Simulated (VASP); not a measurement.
A run of VASP 6.6.1 is set up as follows.

Contents of INCAR:

```
SYSTEM = Te2Mo
ALGO = Normal ; EDIFF = 1E-7
ENCUT = 520 ; GGA = PE
ISIF = 2 ; ISMEAR = -1
LASPH = .True. ; LCHARG = .False.
LREAL = .False. ; LWAVE = .False.
NBANDS = 35 ; NELM = 80
PREC = Accurate ; SIGMA = 0.05
```

The input KPOINTS:

```
k-points
0
Gamma
  9 9 2
  0 0 0
```

The input POSCAR:

```
Te2Mo
1.0
    3.5569271185      0.0000000000      0.0000000000
   -1.7784635593      3.0803892441      0.0000000000
    0.0000000000      0.0000000000     15.2135683473
Te Mo
4 2
Direct
    0.6666666667      0.3333333333      0.3688336648
    0.3333333333      0.6666666667      0.8688336648
    0.6666666667      0.3333333333      0.1311663352
    0.3333333333      0.6666666667      0.6311663352
    0.6666666667      0.3333333333      0.7500000000
    0.3333333333      0.6666666667      0.2500000000
```

Potentials or basis: VASP PAW PBE potentials, release 64 (Te, Mo_sv).

Launch:

```bash
$ cat potpaw_PBE.64/Te/POTCAR potpaw_PBE.64/Mo_sv/POTCAR > POTCAR
$ mpirun -np 1 vasp_std > vasp.out
```

Q: What does it give for the band gap on the k mesh?

A: 1.03 eV.

Q: Predict the pressure.

A: 0.0 GPa.

Forces on the atoms (eV/Å):
```
Te   0.000  0.000  0.013
Te   0.000  0.000  0.013
Te   0.000  0.000 -0.013
Te   0.000  0.000 -0.013
Mo   0.000  0.000  0.000
Mo   0.000  0.000  0.000
```

Caveat: spin-orbit coupling is left out, which moves the levels of the heavy elements; this functional lacks dispersion, which binds layers or chains, so the pressure and a relaxed spacing across them are unreliable.

**Measured values to compare with.**

From “Broadband infrared study of pressure-tunable Fano resonance and metallization transition in 2H-MoTe2”, 2022, pmc:9569381, for a bulk crystal of Te2Mo at 300 K: band gap 0.88 ± 0.05 eV (indirect).

Measured gap of Te2Mo: 0.88 eV (indirect; 300 K; quoted in “Broadband infrared study of pressure-tunable Fano resonance and metallization transition in 2H-MoTe2”, 2022, pmc:9569381). This calculation gives 1.03 eV (+0.15 eV). Spin-orbit coupling on Mo, Te is left out. The value is that of PBE on a finite k mesh, which can miss the band edges, without temperature or zero-point motion.

The PBE single point behind this (6 atoms in its input) took 94 s of wall time on one MPI rank of Intel Xeon 6975P-C (Granite Rapids). The host was shared with other jobs.
